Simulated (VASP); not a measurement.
# In3SbO4: single point with PBE

Crystal: In3SbO4.

```
In Sb O
1.0
     3.84862    0.00000    0.00000
     0.00000    3.84862    0.00000
     0.00000    0.00000    9.12617
In Sb O
3 1 4
Direct
  0.50000 0.50000 0.24228
  0.50000 0.50000 0.75772
  0.00000 0.00000 0.00000
  0.00000 0.00000 0.50000
  0.00000 0.50000 0.14557
  0.50000 0.00000 0.14557
  0.00000 0.50000 0.85443
  0.50000 0.00000 0.85443
```

```json
{
  "Program": "VASP 6.6.1",
  "Task": "single point",
  "Functional": "PBE",
  "Potentials or basis": "VASP PAW PBE potentials, release 64 (In_d, Sb, O)",
  "Cutoff": "600 eV",
  "k mesh": "3 × 3 × 2",
  "Occupations": "gaussian, width 0.15 eV",
  "Spin": "no spin polarisation",
  "Dipole correction": "no",
  "Further INCAR settings": "ALGO = Normal; EDIFF = 1e-06; NBANDS = 44"
}
```

```yaml
Pressure: 0.2 GPa
Largest_force: 0.056 eV/Å
Band_gap_on_the_k_mesh: zero (bands 34 and 35 overlap by 1.64 eV)
```

Forces on the atoms (eV/Å):
```
In   0.000  0.000  0.056
In   0.000  0.000 -0.056
In   0.000  0.000  0.000
Sb   0.000  0.000  0.000
O    0.000  0.000 -0.019
O    0.000  0.000 -0.019
O    0.000  0.000  0.019
O    0.000  0.000  0.019
```

Stress tensor (GPa, compression positive):
```
 0.38  0.00  0.00
 0.00  0.38  0.00
 0.00  0.00 -0.20
```

Levels at points of the mesh, in eV from the Fermi level:
```tsv
k point	band 31	band 32	band 33	band 34	band 35	band 36
(0.00, 0.00, 0.00)	-0.62	-0.58	-0.39	0.05	1.30	1.30
(0.00, 0.00, 0.50)	-0.62	-0.62	-0.59	1.34	1.34	1.61
```

Wall time 57 s on 1 thread of Intel Xeon 8481C, with other jobs on the host, peak memory 0.28 GiB.

Caveat: the k points lie up to 0.54 Å⁻¹ apart, too coarse for converged energies and pressures of a metal; spin-orbit coupling is left out, which moves the levels of the heavy elements.
